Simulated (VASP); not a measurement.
The system is Ca.

```xyz
1
Lattice="-2.1918 2.1918 2.1918 2.1918 -2.1918 2.1918 2.1918 2.1918 -2.1918" Properties=species:S:1:pos:R:3 pbc="T T T"
Ca    0.0000    0.0000    0.0000
```

This isn't the form of Ca at room conditions, which is fcc.

- Program: VASP 6.6.1
- Task: relaxation of cell and atoms
- Functional: PBEsol
- Potentials or basis: VASP PAW PBE potentials, release 64 (Ca_sv)
- Cutoff: 600 eV
- k mesh: 8 × 8 × 8
- Occupations: fermi-dirac, width 0.02 eV
- Spin: no spin polarisation

At the start: pressure -0.6 GPa; volume 42.12 Å³/atom.

Task: Where does the relaxation end?

Result: Over 4 steps the energy falls by 3.6 meV/atom and the volume is 40.29 Å³/atom (-4.3 %); space group Im-3m (No. 229, to 0.1 Å) before and after.

Step by step:
```tsv
step	energy change (eV)	largest force (eV/Å)	pressure (GPa)	volume (Å³)
1	0.0000	0.0000	-0.64	42.12
2	-0.0029	0.0000	-0.28	41.10
3	-0.0036	0.0000	0.06	40.11
4	-0.0036	0.0000	0.00	40.29
```

Final structure:
```yaml
crystal:
  lattice:
    - [-2.15956, 2.15956, 2.15956]
    - [2.15956, -2.15956, 2.15956]
    - [2.15956, 2.15956, -2.15956]
  atoms:
    - { symbol: Ca, position: [0.00000, 0.00000, 0.00000] }
```

Caveat: the PAW data sets were made with another functional, which shifts forces and pressure a little.

The PBEsol cell relaxation behind this took 26 s (wall time) on one MPI rank of Intel Xeon Platinum 8488C (Sapphire Rapids). Command: `mpirun -np 1 vasp_std > vasp.out`. The host was shared with other jobs, which can slow a run.
